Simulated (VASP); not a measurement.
Set up this calculation in VASP 6.6.1, as the native input.

* Task: single point
* Functional: r2SCAN
* Potentials or basis: VASP PAW PBE potentials, release 64 (Ce, Ga_d, I)
* Cutoff: 520 eV
* k mesh: 3 × 3 × 3
* Occupations: gaussian, width 0.0481 eV
* Spin: no spin polarisation
* Dipole correction: no
* Further INCAR settings: ALGO = Normal; EDIFF = 1e-06; NBANDS = 44

Crystal: Ce3GaI3.

```
Ce Ga I
1.0
     6.39739    0.00000    0.00000
     0.00000    6.39739    0.00000
     0.00000    0.00000    6.39739
Ce Ga I
3 1 3
Direct
  0.50000 0.50000 0.00000
  0.00000 0.50000 0.50000
  0.50000 0.00000 0.50000
  0.50000 0.50000 0.50000
  0.50000 0.00000 0.00000
  0.00000 0.50000 0.00000
  0.00000 0.00000 0.50000
```

These files were run (other wordings do the same):

POSCAR

```
Ce3GaI3
1.0
    6.3973890000      0.0000000000      0.0000000000
    0.0000000000      6.3973890000      0.0000000000
    0.0000000000      0.0000000000      6.3973890000
Ce Ga I
3 1 3
Direct
    0.5000000000      0.5000000000      0.0000000000
    0.0000000000      0.5000000000      0.5000000000
    0.5000000000      0.0000000000      0.5000000000
    0.5000000000      0.5000000000      0.5000000000
    0.5000000000      0.0000000000      0.0000000000
    0.0000000000      0.5000000000      0.0000000000
    0.0000000000      0.0000000000      0.5000000000
```

INCAR.step1

```
  PREC = Accurate
  ENCUT = 520
  ISMEAR = 0
  SIGMA = 0.0481
  LREAL = F
  LASPH = T
  NELM = 100
  NBANDS = 44
  GGA = PE
  ALGO = Normal
  EDIFF = 1E-4
  LWAVE = T
  LCHARG = F
```

INCAR.step2

```
  PREC = Accurate
  ENCUT = 520
  EDIFF = 1E-6
  ISMEAR = 0
  SIGMA = 0.0481
  LREAL = F
  LASPH = T
  NELM = 100
  ALGO = Normal
  ISIF = 2
  LWAVE = F
  LCHARG = F
  METAGGA = R2SCAN
  LMIXTAU = T
  NBANDS = 44
  ISTART = 1
```

KPOINTS

```
regular mesh
0
Gamma
  3 3 3
```

Potentials or basis: VASP PAW PBE potentials, release 64 (Ce, Ga_d, I).

Launch:

```console
$ cat potpaw_PBE.64/Ce/POTCAR potpaw_PBE.64/Ga_d/POTCAR potpaw_PBE.64/I/POTCAR > POTCAR
$ cp INCAR.step1 INCAR
$ mpirun -np 1 vasp_std > vasp.out
$ cp INCAR.step2 INCAR
$ mpirun -np 1 vasp_std > vasp.out
```

It gave:

| Property | Result |
| --- | --- |
| Pressure | -2.4 GPa |
| Band gap on the k mesh | zero (bands 35 and 36 overlap by 0.16 eV) |

Caveat: the PAW data sets were made with another functional, which shifts forces and pressure a little; spin-orbit coupling is left out, which moves the levels of the heavy elements; the run has no spin polarisation; semilocal functionals describe open f shells poorly, which spoils levels, moments and volumes.

Run time: 25 min on 1 thread of Intel Xeon 8259CL (shared host), peak memory 0.39 GiB.
